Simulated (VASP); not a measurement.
# NaCl (Fm-3m) in VASP: single point with PBE

Aim: the single point of NaCl with PBE.

Everything below comes from runs of VASP 6.6.1. Logs are shortened: lines on timing, memory, paths and dates and some standing lists are left out, and cuts for length are marked.

## Step 1: The cell of the first run

The structure is cubic, space group Fm-3m (No. 225). Conventional cell: a = 5.851 Å, b = 5.851 Å, c = 5.851 Å, α = 90.00°, β = 90.00°, γ = 90.00°. Na (site symmetry m-3m) has 6 Cl at 2.93 Å within 3.9 Å. Within 3.9 Å of Cl (site symmetry m-3m) lie 6 Na at 2.93 Å.

## Step 2: Single point, PBE

The input, INCAR:

```
SYSTEM = NaCl
ALGO     = Normal         ! electronic algorithm
EDIFF    = 1E-6           ! SCF threshold, eV
ENCUT    = 500            ! plane-wave cutoff, eV
GGA      = PE             ! functional
GGA_COMPAT= .FALSE.      
ISIF     = 2              ! what is computed and relaxed
ISMEAR   = -1             ! smearing method
LASPH    = .TRUE.         ! aspherical terms in the spheres
LCHARG   = .FALSE.        ! write CHGCAR
LREAL    = .FALSE.        ! projectors in reciprocal space
LWAVE    = .FALSE.        ! write WAVECAR
NBANDS   = 14             ! bands
NELM     = 120            ! most SCF steps
PREC     = Accurate       ! precision mode
SIGMA    = 0.0385         ! smearing width, eV
```

The input, KPOINTS:

```
k-points
0
G
  5 5 5
  0 0 0
```

The input, POSCAR:

```
NaCl
1.0
    0.0000000000      2.9254380000      2.9254380000
    2.9254380000      0.0000000000      2.9254380000
    2.9254380000      2.9254380000      0.0000000000
Na Cl
1 1
Direct
    0.0000000000      0.0000000000      0.0000000000
    0.5000000000      0.5000000000      0.5000000000
```

Potentials or basis: VASP PAW PBE potentials, release 64 (Na_pv, Cl).

Launch:

```bash
> cat potpaw_PBE.64/Na_pv/POTCAR potpaw_PBE.64/Cl/POTCAR > POTCAR
> mpirun -np 1 vasp_std > vasp.out
```

OUTCAR:

```text
SYSTEM = NaCl
   EDIFF = 1E-6
   ENCUT = 500
   GGA = PE
   ISIF = 2
   ISMEAR = -1
   LASPH = .TRUE.
   LREAL = .FALSE.
   NELM = 120
   PREC = Accurate

 ion  position               nearest neighbor table
   1  0.000  0.000  0.000-
   2  0.500  0.500  0.500-

  LATTYP: Found a face centered cubic cell.
 ALAT       =     5.8508760000

  Lattice vectors:

 A1 = (   0.0000000000,   2.9254380000,   2.9254380000)
 A2 = (   2.9254380000,   0.0000000000,   2.9254380000)
 A3 = (   2.9254380000,   2.9254380000,   0.0000000000)

Analysis of symmetry for initial positions (statically):
=====================================================================
 Subroutine PRICEL returns:
 Original cell was already a primitive cell.

 Routine SETGRP: Setting up the symmetry group for a
 face centered cubic supercell.

 Subroutine GETGRP returns: Found 48 space group operations
 (whereof 48 operations were pure point group operations)
 out of a pool of 48 trial point group operations.

The static configuration has the point symmetry O_h .

Analysis of symmetry for dynamics (positions and initial velocities):
=====================================================================
 Subroutine PRICEL returns:
 Original cell was already a primitive cell.

 Routine SETGRP: Setting up the symmetry group for a
 face centered cubic supercell.

 Subroutine GETGRP returns: Found 48 space group operations
 (whereof 48 operations were pure point group operations)
 out of a pool of 48 trial point group operations.

The dynamic configuration has the point symmetry O_h .

 Subroutine INISYM returns: Found 48 space group operations
 (whereof 48 operations are pure point group operations),
 and found     1 'primitive' translations

----------------------------------------------------------------------------------------

                                     Primitive cell

  volume of cell :      50.0729

  direct lattice vectors                    reciprocal lattice vectors
     0.000000000  2.925438000  2.925438000    -0.170914578  0.170914578  0.170914578
     2.925438000  0.000000000  2.925438000     0.170914578 -0.170914578  0.170914578
     2.925438000  2.925438000  0.000000000     0.170914578  0.170914578 -0.170914578

  length of vectors
     4.137194095  4.137194095  4.137194095     0.296032732  0.296032732  0.296032732

  position of ions in fractional coordinates (direct lattice)
     0.000000000  0.000000000  0.000000000
     0.500000000  0.500000000  0.500000000

  ion indices of the primitive-cell ions
   primitive index   ion index
                 1           1
                 2           2

----------------------------------------------------------------------------------------

 KPOINTS: k-points

Automatic generation of k-mesh.
 Grid dimensions read from file:
 generate k-points for:    5    5    5

 Generating k-lattice:

  Cartesian coordinates                     Fractional coordinates (reciprocal lattice)
    -0.034182916  0.034182916  0.034182916     0.200000000  0.000000000  0.000000000
     0.034182916 -0.034182916  0.034182916     0.000000000  0.200000000  0.000000000
     0.034182916  0.034182916 -0.034182916     0.000000000  0.000000000  0.200000000

  Length of vectors
     0.059206546  0.059206546  0.059206546

  Shift w.r.t. Gamma in fractional coordinates (k-lattice)
     0.000000000  0.000000000  0.000000000

 Subroutine IBZKPT returns following result:
 ===========================================

 Found     10 irreducible k-points:

 Following reciprocal coordinates:
            Coordinates               Weight
  0.000000  0.000000  0.000000      1.000000
  0.200000  0.000000  0.000000      8.000000
  0.400000  0.000000  0.000000      8.000000
  0.200000  0.200000  0.000000      6.000000
  0.400000  0.200000  0.000000     24.000000
 -0.400000  0.200000  0.000000     24.000000
 -0.200000  0.200000  0.000000     12.000000
  0.400000  0.400000  0.000000      6.000000
 -0.400000  0.400000  0.000000     12.000000
 -0.400000  0.400000  0.200000     24.000000
   k-points           NKPTS =     10   k-points in BZ     NKDIM =     10   number of bands    NBANDS=     14
   number of dos      NEDOS =    301   number of ions     NIONS =      2
   total plane-waves  NPLWV =  27000
   dimension x,y,z NGX =    30 NGY =   30 NGZ =   30
   dimension x,y,z NGXF=    60 NGYF=   60 NGZF=   60
   ions per type =               1   1
   NGX,Y,Z   is equivalent  to a cutoff of  12.05, 12.05, 12.05 a.u.
   NGXF,Y,Z  is equivalent  to a cutoff of  24.11, 24.11, 24.11 a.u.
 SYSTEM =  NaCl
   PREC   = accura    normal or accurate (medium, high low for compatibility)
   ISTART =      0    job   : 0-new  1-cont  2-samecut
   ICHARG =      2    charge: 1-file 2-atom 10-const
   ISPIN  =      1    spin polarized calculation?
   LNONCOLLINEAR =      F non collinear calculations
   LSORBIT =      F    spin-orbit coupling
   LASPH  =      T    aspherical Exc in radial PAW
   ENCUT  =  500.0 eV  36.75 Ry    6.06 a.u.   7.54  7.54  7.54*2*pi/ulx,y,z
   NELM   =    120;   NELMIN=  2; NELMDL= -5     # of ELM steps
   EDIFF  = 0.1E-05   stopping-criterion for ELM
   LREAL  =      F    real-space projection
   EDIFFG = 0.1E-04   stopping-criterion for IOM
   NSW    =      0    number of steps for IOM
   IBRION =     -1    ionic relax: 0-MD 1-quasi-New 2-CG
   NFREE  =      0    steps in history (QN), initial steepest desc. (CG)
   ISIF   =      2    stress and relaxation
   ISYM   =      2    0-nonsym 1-usesym 2-fastsym
   POTIM  = 0.5000    time-step for ionic-motion
   TEBEG  =    0.0;   TEEND  =   0.0 temperature during run
   PSTRESS=    0.0 pullay stress
   NELECT =      14.0000    total number of electrons
   NUPDOWN=      -1.0000    fix difference up-down
   EMIN   =  10.00;   EMAX   =-10.00  energy-range for DOS
   EFERMI =   0.00;   METHOD = LEGACY
   ISMEAR =    -1;   SIGMA  =   0.04  broadening in eV -4-tet -1-fermi 0-gaus
   EFERMI_NEDOS =   21; number of points for ismear=-14 and -15
   IALGO  =     38    algorithm
   IMIX   =      4    mixing-type and parameters
     AMIX     =   0.40;   BMIX     =  1.00
     AMIX_MAG =   1.60;   BMIX_MAG =  1.00
  volume/ion in A,a.u.               =      25.04       168.95
  Fermi-wavevector in a.u.,A,eV,Ry     =   1.070492  2.022936 15.591628  1.145952
  Thomas-Fermi vector in A             =   2.206203
   LORBIT       =      0    0 simple, 1 ext, 2 COOP (PROOUT), +10 PAW based schemes
   GGA     = PE    functional components
   LHFCALC =     F    Hartree Fock is set to
   AEXX    =    0.0000 exact exchange contribution
   IVDW    =     0    specifies the selected vdW correction
   LEPSILON=     F    determine dielectric tensor
   LRPA    =     F    only Hartree local field effects (RPA)
 non-spin polarized calculation
  energy-cutoff  :      500.00
  volume of cell :       50.07
 maximum number of plane-waves:      1295
 NGX is ok and might be reduce to    30

 number of electron      14.0000004 magnetization

 Free energy of the ion-electron system (eV)
  ---------------------------------------------------
  ext. energy  EPLUGINS =         0.00000000
  ---------------------------------------------------
  free energy    TOTEN  =        -6.75734686 eV

  energy without entropy =       -6.75734686  energy(sigma->0) =       -6.75734686

 E-fermi :  -0.4998     XC(G=0):  -7.7065

 val. band max:       -1.3188839062   @ k =   0.0000   0.0000   0.0000
 cond. band min:       3.3933163304   @ k =   0.0000   0.0000   0.0000
 fundamental gap:      4.7122002365
 Fermi energy:        -0.4997816071

 k-point     1 :       0.0000    0.0000    0.0000
  band No.  band energies     occupation
      1     -22.3744      2.00000
      2     -22.3744      2.00000
      3     -22.3744      2.00000
      4     -13.7557      2.00000
      5      -1.3189      2.00000
      6      -1.3189      2.00000
      7      -1.3189      2.00000
      8       3.3933      0.00000
      9       9.6667      0.00000
     10       9.6667      0.00000
     11       9.6667      0.00000
     12      11.6915      0.00000
     13      11.6915      0.00000
     14      13.1163      0.00000

 k-point     2 :       0.2000    0.0000    0.0000
  band No.  band energies     occupation
      1     -22.3804      2.00000
      2     -22.3749      2.00000
      3     -22.3749      2.00000
      4     -13.6751      2.00000
      5      -1.9907      2.00000
      6      -1.3937      2.00000
      7      -1.3937      2.00000
      8       4.4008      0.00000
      9       8.6465      0.00000
     10       9.9049      0.00000
     11       9.9049      0.00000
     12      11.3431      0.00000
     13      11.3431      0.00000
     14      13.6794      0.00000

 k-point     3 :       0.4000    0.0000    0.0000
  band No.  band energies     occupation
      1     -22.3898      2.00000
      2     -22.3757      2.00000
      3     -22.3757      2.00000
      4     -13.5394      2.00000
      5      -2.8130      2.00000
      6      -1.5089      2.00000
      7      -1.5089      2.00000
      8       5.6208      0.00000
      9       8.3252      0.00000
     10       9.4627      0.00000
     11       9.4627      0.00000
     12      12.9629      0.00000
     13      13.1603      0.00000
     14      13.1603      0.00000
[... 86 lines left out ...]
 k-point     9 :      -0.4000    0.4000    0.0000
  band No.  band energies     occupation
      1     -22.3853      2.00000
      2     -22.3822      2.00000
      3     -22.3786      2.00000
      4     -13.4706      2.00000
      5      -2.5647      2.00000
      6      -2.1223      2.00000
      7      -1.7568      2.00000
      8       6.4138      0.00000
      9       7.2630      0.00000
     10       8.8674      0.00000
     11      11.2376      0.00000
     12      11.5721      0.00000
     13      14.2231      0.00000
     14      15.3308      0.00000

 k-point    10 :      -0.4000    0.4000    0.2000
  band No.  band energies     occupation
      1     -22.3854      2.00000
      2     -22.3814      2.00000
      3     -22.3787      2.00000
      4     -13.4804      2.00000
      5      -2.5064      2.00000
      6      -2.1074      2.00000
      7      -1.7952      2.00000
      8       6.9651      0.00000
      9       7.7723      0.00000
     10       7.9428      0.00000
     11      10.1989      0.00000
     12      12.6186      0.00000
     13      13.3106      0.00000
     14      15.0654      0.00000

------------------------ aborting loop because EDIFF is reached ----------------------------------------

  FORCE on cell =-STRESS in cart. coord.  units (eV):
  Direction    XX          YY          ZZ          XY          YZ          ZX
  --------------------------------------------------------------------------------------
  -------------------------------------------------------------------------------------
  Total       -0.5100187     -0.5100187     -0.5100187     -0.0000000     -0.0000000      0.0000000
  in kB      -16.3190163    -16.3190163    -16.3190163     -0.0000000     -0.0000000      0.0000000
  external PRESSURE =     -16.3190163 kB  Pullay stress =       0.0000000 kB

 VOLUME and BASIS-vectors are now :
 -----------------------------------------------------------------------------
  energy-cutoff  :      500.00
  volume of cell :       50.07
      direct lattice vectors                 reciprocal lattice vectors
     0.000000000  2.925438000  2.925438000    -0.170914578  0.170914578  0.170914578
     2.925438000  0.000000000  2.925438000     0.170914578 -0.170914578  0.170914578
     2.925438000  2.925438000  0.000000000     0.170914578  0.170914578 -0.170914578

 POSITION                                       TOTAL-FORCE (eV/Angst)
 -----------------------------------------------------------------------------------
      0.00000      0.00000      0.00000        -0.000000      0.000000     -0.000000
      2.92544      2.92544      2.92544         0.000000     -0.000000      0.000000
 -----------------------------------------------------------------------------------
    total drift:                                0.000000      0.000000      0.000000

  FREE ENERGIE OF THE ION-ELECTRON SYSTEM (eV)
  ---------------------------------------------------
  free  energy   TOTEN  =        -6.7573468584 eV

  energy  without entropy=       -6.7573468584  energy(sigma->0) =       -6.75734686
```

Run time: 5.8 s. Hardware: 1 thread of AMD EPYC 7R13 (Zen 3), shared host; peak memory 0.13 GiB.

Results:

```yaml
Free_energy: -6.7573 eV
Pressure: -1.6 GPa
Band_gap_on_the_k_mesh: 4.71 eV
```

Levels at points of the mesh, in eV from the valence-band top:
| k point | band 5 | band 6 | band 7 | band 8 | band 9 | band 10 |
| --- | --- | --- | --- | --- | --- | --- |
| (0.00, 0.00, 0.00) | 0.00 | 0.00 | 0.00 | 4.71 | 10.99 | 10.99 |

A hybrid or GW would open this gap; PBE tends to underestimate it.
